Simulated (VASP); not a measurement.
N: electric field gradients with PBE

Crystal: N.

```
N
1.0
     0.00000    2.09207    2.09207
     2.09207    0.00000    2.09207
     2.09207    2.09207    0.00000
N
2
Direct
  0.00000 0.00000 0.00000
  0.25000 0.25000 0.25000
```

```yaml
Program: VASP 6.6.1
Task: electric field gradients
Functional: PBE
Potentials_or_basis: VASP PAW PBE potentials, release 64 (N)
Cutoff: 520 eV
k_mesh: 13 × 13 × 13
Occupations: fermi-dirac, width 0.08 eV
Spin: collinear spin, ferromagnetic start
Starting_moments: "[0.2, 0.2] μB"
Dipole_correction: no
Further_INCAR_settings: ALGO = Normal; EDIFF = 1e-08; NBANDS = 16
```

* Pressure: 0.0 GPa
* Band gap on the k mesh: zero (filled and empty bands overlap)
* Net moment: 0.00 μB per cell
* Largest electric field gradient by atom: under 0.05 V/Å² on every atom
* Valence electrons inside the program's atomic spheres: N 3.38

Levels at points of the mesh, in eV from the Fermi level:
Spin up:
| k point | band 3 | band 4 | band 5 | band 6 | band 7 | band 8 |
| --- | --- | --- | --- | --- | --- | --- |
| (0.00, 0.00, 0.00) | -3.59 | -3.59 | -3.59 | 0.52 | 0.52 | 0.52 |
Spin down:
```
           k point  band 2  band 3  band 4  band 5  band 6  band 7  band 8  band 9
(0.00, 0.00, 0.00)   -6.04   -3.59   -3.59   -3.59    0.52    0.52    0.52   10.87
```

Run time: 40 s on 1 thread of Intel(R) Xeon(R) Platinum 8375C CPU @ 2.90GHz (Ice Lake), with other jobs on the host, peak memory 0.16 GiB.
